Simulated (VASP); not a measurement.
# In2Sb3O (P-3m1) in VASP: notebook

In2Sb3O is run at these levels: PBE; tasks: single point.

All numbers are computed with VASP 6.6.1; they aren't measurements. Logs are shortened: lines on timing, memory, paths and dates and some standing lists are left out, and cuts for length are marked.

## (1) The cell of the first run

It takes space group P-3m1 (No. 164, trigonal). Conventional cell: a = 3.778 Å, b = 3.778 Å, c = 12.086 Å, α = 90.00°, β = 90.00°, γ = 120.00°. Within 3.5 Å of In (site symmetry 3m) lie 3 O at 2.55 Å and 3 Sb at 3.40 Å and 3 In at 3.43 Å. Within 4.0 Å of Sb (site symmetry 3m) lie 9 Sb at 3.03 to 3.78 Å and 3 In at 3.40 Å. Within 4.0 Å of Sb (site symmetry -3m) lie 12 Sb at 3.03 to 3.78 Å. O (site symmetry -3m) has 6 In at 2.55 Å within 3.4 Å.

## (2) Single point, PBE

INCAR reads:

```
SYSTEM = In2Sb3O
PREC = Accurate
ENCUT = 600
EDIFF = 1E-6
ISMEAR = 0
SIGMA = 0.2
LREAL = .False.
LASPH = .True.
NELM = 120
ALGO = Normal
ISIF = 2
LWAVE = .False.
LCHARG = .False.
GGA = PE
NBANDS = 32
GGA_COMPAT = .False.
```

KPOINTS reads:

```
Automatic mesh
0
Gamma
  5 5 2
  0 0 0
```

POSCAR reads:

```
In2Sb3O
1.0
    3.7783024387      0.0000000000      0.0000000000
   -1.8891512193      3.2721058951      0.0000000000
    0.0000000000      0.0000000000     12.0857171992
In Sb O
2 3 1
Direct
    0.6666666667      0.3333333333      0.8905500822
    0.3333333333      0.6666666667      0.1094499178
    0.6666666667      0.3333333333      0.3256873022
    0.3333333333      0.6666666667      0.6743126978
    0.0000000000      0.0000000000      0.5000000000
    0.0000000000      0.0000000000      0.0000000000
```

Potentials or basis: VASP PAW PBE potentials, release 64 (In_d, Sb, O).

Started as:

```console
$ cat potpaw_PBE.64/In_d/POTCAR potpaw_PBE.64/Sb/POTCAR potpaw_PBE.64/O/POTCAR > POTCAR
$ mpirun -np 1 vasp_std > vasp.out
```

OUTCAR:

```text
SYSTEM = In2Sb3O
   PREC = Accurate
   ENCUT = 600
   EDIFF = 1E-6
   ISMEAR = 0
   LREAL = .False.
   LASPH = .True.
   NELM = 120
   ISIF = 2
   GGA = PE

 ion  position               nearest neighbor table
   1  0.667  0.333  0.891-   6 2.55   6 2.55   6 2.55   4 3.40   4 3.40   4 3.40   2 3.43   2 3.43
                             2 3.43
   2  0.333  0.667  0.109-   6 2.55   6 2.55   6 2.55   3 3.40   3 3.40   3 3.40   1 3.43   1 3.43
                             1 3.43
   3  0.667  0.333  0.326-   5 3.03   5 3.03   5 3.03   2 3.40   2 3.40   2 3.40
   4  0.333  0.667  0.674-   5 3.03   5 3.03   5 3.03   1 3.40   1 3.40   1 3.40
   5  0.000  0.000  0.500-   3 3.03   4 3.03   4 3.03   3 3.03   3 3.03   4 3.03
   6  0.000  0.000  0.000-   1 2.55   2 2.55   2 2.55   1 2.55   1 2.55   2 2.55

  LATTYP: Found a hexagonal cell.
 ALAT       =     3.7783024387
 C/A-ratio  =     3.1987161947

  Lattice vectors:

 A1 = (   3.7783024387,   0.0000000000,   0.0000000000)
 A2 = (  -1.8891512193,   3.2721058951,   0.0000000000)
 A3 = (   0.0000000000,   0.0000000000,  12.0857171992)

Analysis of symmetry for initial positions (statically):
=====================================================================
 Subroutine PRICEL returns:
 Original cell was already a primitive cell.

 Routine SETGRP: Setting up the symmetry group for a
 hexagonal supercell.

 Subroutine GETGRP returns: Found 12 space group operations
 (whereof 12 operations were pure point group operations)
 out of a pool of 24 trial point group operations.

The static configuration has the point symmetry D_3d.

Analysis of symmetry for dynamics (positions and initial velocities):
=====================================================================
 Subroutine PRICEL returns:
 Original cell was already a primitive cell.

 Routine SETGRP: Setting up the symmetry group for a
 hexagonal supercell.

 Subroutine GETGRP returns: Found 12 space group operations
 (whereof 12 operations were pure point group operations)
 out of a pool of 24 trial point group operations.

The dynamic configuration has the point symmetry D_3d.

 Subroutine INISYM returns: Found 12 space group operations
 (whereof 12 operations are pure point group operations),
 and found     1 'primitive' translations

----------------------------------------------------------------------------------------

                                     Primitive cell

  volume of cell :     149.4158

  direct lattice vectors                    reciprocal lattice vectors
[... 85 lines left out ...]
   NFREE  =      0    steps in history (QN), initial steepest desc. (CG)
   ISIF   =      2    stress and relaxation
   ISYM   =      2    0-nonsym 1-usesym 2-fastsym
   POTIM  = 0.5000    time-step for ionic-motion
   TEBEG  =    0.0;   TEEND  =   0.0 temperature during run
   PSTRESS=    0.0 pullay stress
   NELECT =      47.0000    total number of electrons
   NUPDOWN=      -1.0000    fix difference up-down
   EMIN   =  10.00;   EMAX   =-10.00  energy-range for DOS
   EFERMI =   0.00;   METHOD = LEGACY
   ISMEAR =     0;   SIGMA  =   0.20  broadening in eV -4-tet -1-fermi 0-gaus
   EFERMI_NEDOS =   21; number of points for ismear=-14 and -15
   IALGO  =     38    algorithm
   IMIX   =      4    mixing-type and parameters
     AMIX     =   0.40;   BMIX     =  1.00
     AMIX_MAG =   1.60;   BMIX_MAG =  1.00
  volume/ion in A,a.u.               =      24.90       168.05
  Fermi-wavevector in a.u.,A,eV,Ry     =   1.113376  2.103976 16.865873  1.239607
  Thomas-Fermi vector in A             =   2.249960
   LORBIT       =      0    0 simple, 1 ext, 2 COOP (PROOUT), +10 PAW based schemes
   GGA     = PE    functional components
   LHFCALC =     F    Hartree Fock is set to
   AEXX    =    0.0000 exact exchange contribution
   IVDW    =     0    specifies the selected vdW correction
   LEPSILON=     F    determine dielectric tensor
   LRPA    =     F    only Hartree local field effects (RPA)
 non-spin polarized calculation
 Gauss-broadening in eV      SIGMA  =   0.20
  energy-cutoff  :      600.00
  volume of cell :      149.42
 maximum number of plane-waves:      5017
 NGX is ok and might be reduce to    30
   NGX = 15   NGY = 15   NGZ = 49

 number of electron      46.9999984 magnetization

 Free energy of the ion-electron system (eV)
  ---------------------------------------------------
  ext. energy  EPLUGINS =         0.00000000
  ---------------------------------------------------
  free energy    TOTEN  =       -23.38215016 eV

  energy without entropy =      -23.33346934  energy(sigma->0) =      -23.35780975

 E-fermi :   7.0194     XC(G=0):  -9.9403

 val. band max:        6.9985087062   @ k =   0.4000   0.2000   0.0000
 cond. band min:       7.1927643821   @ k =   0.4000   0.0000   0.0000
 fundamental gap:      0.1942556759
 Fermi energy:         7.0194419162

 k-point     1 :       0.0000    0.0000    0.0000
  band No.  band energies     occupation
      1     -10.9421      2.00000
      2      -7.4043      2.00000
      3      -7.3920      2.00000
      4      -7.3920      2.00000
      5      -7.3813      2.00000
      6      -7.3813      2.00000
[... 339 lines left out ...]
     31      11.5719      0.00000
     32      11.9921      0.00000

------------------------ aborting loop because EDIFF is reached ----------------------------------------

  FORCE on cell =-STRESS in cart. coord.  units (eV):
  Direction    XX          YY          ZZ          XY          YZ          ZX
  --------------------------------------------------------------------------------------
  -------------------------------------------------------------------------------------
  Total        0.2371678      0.2371678      0.0859753      0.0000000     -0.0000000      0.0000000
  in kB        2.5431370      2.5431370      0.9219087      0.0000000     -0.0000000      0.0000000
  external PRESSURE =       2.0027275 kB  Pullay stress =       0.0000000 kB

 VOLUME and BASIS-vectors are now :
 -----------------------------------------------------------------------------
  energy-cutoff  :      600.00
  volume of cell :      149.42
      direct lattice vectors                 reciprocal lattice vectors
     3.778302439  0.000000000  0.000000000     0.264669125  0.152806790  0.000000000
    -1.889151219  3.272105895  0.000000000     0.000000000  0.305613581  0.000000000
     0.000000000  0.000000000 12.085717199     0.000000000  0.000000000  0.082742297

 POSITION                                       TOTAL-FORCE (eV/Angst)
 -----------------------------------------------------------------------------------
      1.88915      1.09070     10.76294         0.000000      0.000000     -0.059842
     -0.00000      2.18140      1.32278        -0.000000      0.000000      0.059842
      1.88915      1.09070      3.93616         0.000000      0.000000     -0.014996
     -0.00000      2.18140      8.14955        -0.000000      0.000000      0.014996
      0.00000      0.00000      6.04286        -0.000000      0.000000      0.000000
      0.00000      0.00000      0.00000        -0.000000      0.000000      0.000000
 -----------------------------------------------------------------------------------
    total drift:                                0.000000     -0.000000      0.000000

  FREE ENERGIE OF THE ION-ELECTRON SYSTEM (eV)
  ---------------------------------------------------
  free  energy   TOTEN  =       -23.3821501557 eV

  energy  without entropy=      -23.3334693372  energy(sigma->0) =      -23.35780975
```

stdout:

```text
POSCAR found type information on POSCAR InSbO
 POSCAR found :  3 types and       6 ions
 scaLAPACK will be used
 LDA part: xc-table for (Slater+PW92), standard interpolation
 POSCAR, INCAR and KPOINTS ok, starting setup
 FFT: planning ... GRIDC
 FFT: planning ... GRID_SOFT
 FFT: planning ... GRID
 WAVECAR not read
 entering main loop
```

Run time: 2 min. Hardware: 1 thread of AMD EPYC (Zen 3), shared host; peak memory 0.28 GiB.

Results:

```yaml
Free_energy: -23.3822 eV
Pressure: 0.2 GPa
Largest_force: 0.060 eV/Å
Band_gap_on_the_k_mesh: zero (an odd number of electrons rules out a gap without spin polarisation)
```

Forces on the atoms (eV/Å):
```
In   0.000  0.000 -0.060
In   0.000  0.000  0.060
Sb   0.000  0.000 -0.015
Sb   0.000  0.000  0.015
Sb   0.000  0.000  0.000
O    0.000  0.000  0.000
```

Stress tensor (GPa, compression positive):
```
0.25 0.00 0.00
0.00 0.25 0.00
0.00 0.00 0.09
```

Caveat: the k points lie up to 0.38 Å⁻¹ apart, too coarse for converged energies and pressures of a metal; spin-orbit coupling is left out, which moves the levels of the heavy elements; an odd number of electrons without spin polarisation forces a metal; a magnetic or distorted state may lie lower.

## (3) Single point, PBE

This run uses another cell than the first one, of 31.12 Å³/atom.

INCAR is that of step 2.

KPOINTS reads:

```
Automatic mesh
0
Gamma
  4 4 2
  0 0 0
```

POSCAR reads:

```
In2Sb3O
1.0
    4.4585429942      0.0000000000      0.0000000000
   -2.2292714971      3.8612114968      0.0000000000
    0.0000000000      0.0000000000     10.8473621636
In Sb O
2 3 1
Direct
    0.0000000000      0.0000000000      0.1836484372
    0.0000000000      0.0000000000      0.8163515628
    0.6666666667      0.3333333333      0.6699808115
    0.3333333333      0.6666666667      0.3300191885
    0.0000000000      0.0000000000      0.5000000000
    0.0000000000      0.0000000000      0.0000000000
```

Potentials or basis: VASP PAW PBE potentials, release 64 (In_d, Sb, O).

Started as:

```console
$ cat potpaw_PBE.64/In_d/POTCAR potpaw_PBE.64/Sb/POTCAR potpaw_PBE.64/O/POTCAR > POTCAR
$ mpirun -np 1 vasp_std > vasp.out
```

Wall time 50 s (1 thread of Intel Xeon 8481C, shared host); peak memory 0.36 GiB.

Results (log left out):

| Property | Result |
| --- | --- |
| Free energy | -23.4827 eV |
| Pressure | 0.4 GPa |
| Largest force | 0.036 eV/Å |
| Band gap on the k mesh | zero (an odd number of electrons rules out a gap without spin polarisation) |

Forces on the atoms (eV/Å):
```
In   0.000  0.000  0.036
In   0.000  0.000 -0.036
Sb   0.000  0.000 -0.001
Sb   0.000  0.000  0.001
Sb   0.000  0.000  0.000
O    0.000  0.000  0.000
```

Stress tensor (GPa, compression positive):
```
0.31 0.00 0.00
0.00 0.31 0.00
0.00 0.00 0.62
```

Levels at points of the mesh, in eV from the Fermi level:
```
           k point  band 22  band 23  band 24  band 25  band 26  band 27
(0.00, 0.00, 0.00)    -0.44    -0.35    -0.35     1.57     1.57     1.82
(0.50, 0.00, 0.00)    -1.53    -1.11     0.35     0.86     1.01     1.60
(0.00, 0.00, 0.50)    -0.56    -0.26    -0.26     1.53     1.53     2.55
(0.50, 0.00, 0.50)    -0.99    -0.97    -0.81     0.64     1.38     1.45
```

Caveat: the k points lie up to 0.41 Å⁻¹ apart, too coarse for converged energies and pressures of a metal; spin-orbit coupling is left out, which moves the levels of the heavy elements; an odd number of electrons without spin polarisation forces a metal; a magnetic or distorted state may lie lower.

The gap in the log of VASP goes by the Fermi energy; the results here count the filled bands.